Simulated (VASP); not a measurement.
**NaHfO: relaxation of cell and atoms with PBE**

The system is NaHfO.

```
Na Hf O
1.0
     3.16705    0.00000    0.00000
     0.00000    5.43791    0.00000
     0.00000    0.00000    6.49560
Na Hf O
2 2 2
Direct
  0.50000 0.00000 0.28311
  0.00000 0.50000 0.48920
  0.00000 0.00000 0.82163
  0.50000 0.50000 0.95953
  0.50000 0.75922 0.72338
  0.50000 0.24078 0.72338
```

```
Program                : VASP 6.6.1
Task                   : relaxation of cell and atoms
Functional             : PBE
Potentials or basis    : VASP PAW PBE potentials, release 64 (Na_pv, Hf_pv, O)
Cutoff                 : 600 eV
k mesh                 : 12 × 8 × 6
Occupations            : gaussian, width 0.1 eV
Spin                   : no spin polarisation
Dipole correction      : no
Further INCAR settings : ALGO = Fast; EDIFF = 1e-07; IBRION = 2; EDIFFG = -0.01; NSW = 100; ISIF = 3
```

```json
{"Relaxed volume": "18.59 Å³/atom", "Relaxed cell": "a = 3.157 Å, b = 5.431 Å, c = 6.504 Å, α = 90.00°, β = 90.00°, γ = 90.00°", "Space group after relaxing (to 0.1 Å)": "Pmm2 (No. 25)", "Energy gained by relaxing": "0.7 meV/atom", "Ionic steps": "13", "Pressure after relaxing": "0.0 GPa", "Largest force after relaxing": "0.007 eV/Å", "Band gap on the k mesh": "zero (bands 23 and 24 overlap by 0.48 eV)"}
```

Forces in eV/Å, atoms in the order of the input:
```
Na   0.000  0.000 -0.006
Na   0.000  0.000 -0.004
Hf   0.000  0.000 -0.004
Hf   0.000  0.000  0.003
O    0.000 -0.005  0.006
O    0.000  0.005  0.006
```

The path:
```
step  energy change (eV)  largest force (eV/Å)  pressure (GPa)  volume (Å³)
   1              0.0000                0.2013           -0.87       111.87
   2              0.0001                0.2119            1.06       110.23
   3             -0.0037                0.0385            0.07       111.05
   4             -0.0039                0.0198            0.05       111.13
   5             -0.0040                0.0262            0.04       111.16
   6             -0.0040                0.0293            0.04       111.17
   7             -0.0041                0.0179            0.02       111.28
   8             -0.0041                0.0171           -0.01       111.42
   9             -0.0042                0.0141            0.01       111.44
  10             -0.0042                0.0169            0.02       111.45
  11             -0.0042                0.0228            0.05       111.48
  12             -0.0042                0.0198            0.03       111.47
  13             -0.0042                0.0074           -0.01       111.53
```

Final structure:
```xyz
6
Lattice="3.1574 0.0000 0.0000 0.0000 5.4309 0.0000 0.0000 0.0000 6.5039" Properties=species:S:1:pos:R:3 pbc="T T T"
Na    1.5787    5.4309    1.8401
Na    0.0000    2.7155    3.1718
Hf    0.0000    5.4309    5.3427
Hf    1.5787    2.7155    6.2333
O     1.5787    4.1286    4.7147
O     1.5787    1.3023    4.7147
```

Levels at points of the mesh, in eV from the Fermi level:
```csv
k point,band 20,band 21,band 22,band 23,band 24,band 25,band 26,band 27
"(0.00, 0.00, 0.00)",-4.17,-3.98,-1.72,-0.05,-0.01,1.31,2.49,2.87
"(0.50, 0.00, 0.00)",-4.91,-1.06,-0.92,-0.38,1.22,1.25,1.34,3.10
"(0.00, 0.50, 0.00)",-4.92,-2.85,-2.31,-0.60,0.83,1.18,1.35,2.33
"(0.50, 0.50, 0.00)",-4.86,-0.55,-0.29,0.08,0.27,0.63,1.31,2.48
"(0.00, 0.00, 0.50)",-4.18,-3.42,-1.73,-0.83,0.02,1.25,1.63,3.08
"(0.50, 0.00, 0.50)",-4.91,-1.09,-0.58,-0.07,0.57,1.13,1.39,3.13
"(0.00, 0.50, 0.50)",-4.92,-2.66,-1.92,-0.78,-0.18,0.70,1.30,2.33
"(0.50, 0.50, 0.50)",-4.86,-0.63,-0.21,0.12,0.59,0.68,1.52,2.41
```

It took 99 min on 1 thread of Oxide Virtual Turin-like Processor, with other jobs on the host, peak memory 0.58 GiB.

Caveat: spin-orbit coupling is left out, which moves the levels of the heavy elements.
